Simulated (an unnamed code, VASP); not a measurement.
**VGe3 in VASP and in the unnamed code**

```xyz
8
Lattice="5.0717 0.0000 0.0000 0.0000 5.0717 0.0000 0.0000 0.0000 5.0717" Properties=species:S:1:pos:R:3 pbc="T T T"
V     0.0000    0.0000    0.0000
V     2.5359    2.5359    2.5359
Ge    1.2679    0.0000    2.5359
Ge    2.5359    3.8038    0.0000
Ge    3.8038    0.0000    2.5359
Ge    2.5359    1.2679    0.0000
Ge    0.0000    2.5359    3.8038
Ge    0.0000    2.5359    1.2679
```

Alike in both runs: functional r2SCAN; k mesh 8 × 8 × 8; occupations gaussian, width 0.1 eV; collinear spin.

The unnamed code relaxed the structure, and its values are those at the end. VASP's run is a single point on that final structure, the one shown.

|  | VASP | unnamed code |
| --- | --- | --- |
| version | VASP 6.6.1 | unnamed code |
| potentials or method | VASP PAW PBE potentials, release 64 (V_sv, Ge_d) | scalar-relativistic, plane waves, PAW |
| plane-wave cutoff (eV) | 550 | 500 |
| valence electrons in the cell | 110 | 110 |

The unnamed code gave:

```
gap on the k mesh at the Fermi level (eV)                     : none
pressure (GPa)                                                : 0.0
net moment per atom (μB)                                      : 0.50
size of the moment on the site where the two differ most (μB) : 1.88
```

Question: Which values does VASP return?

Answer: gap on the k mesh at the Fermi level (eV): none; pressure (GPa): 0.0; net moment per atom (μB): 0.49; size of the moment on the site where the two differ most (μB): 1.87.

VASP's potentials were made for PBE, not for r2SCAN. Site moments also hang on the region over which each program counts them. A gap of «none» marks a metal or a gap that the smearing closes.

Run times:

- unnamed code: 99 s of wall time on 2 threads of an AMD EPYC 9R45 (Zen 5), started by `dft run input.yaml --threads 2 --pin off --max-ram 5120MiB --backend cpu --events-out ev --progress --plain --runs-dir out`.

Each run was timed once on a shared host, so it is rough. The unnamed code's time covers its whole relaxation, of 4 steps. The unnamed code was a development build. These times show the scale of the cost.
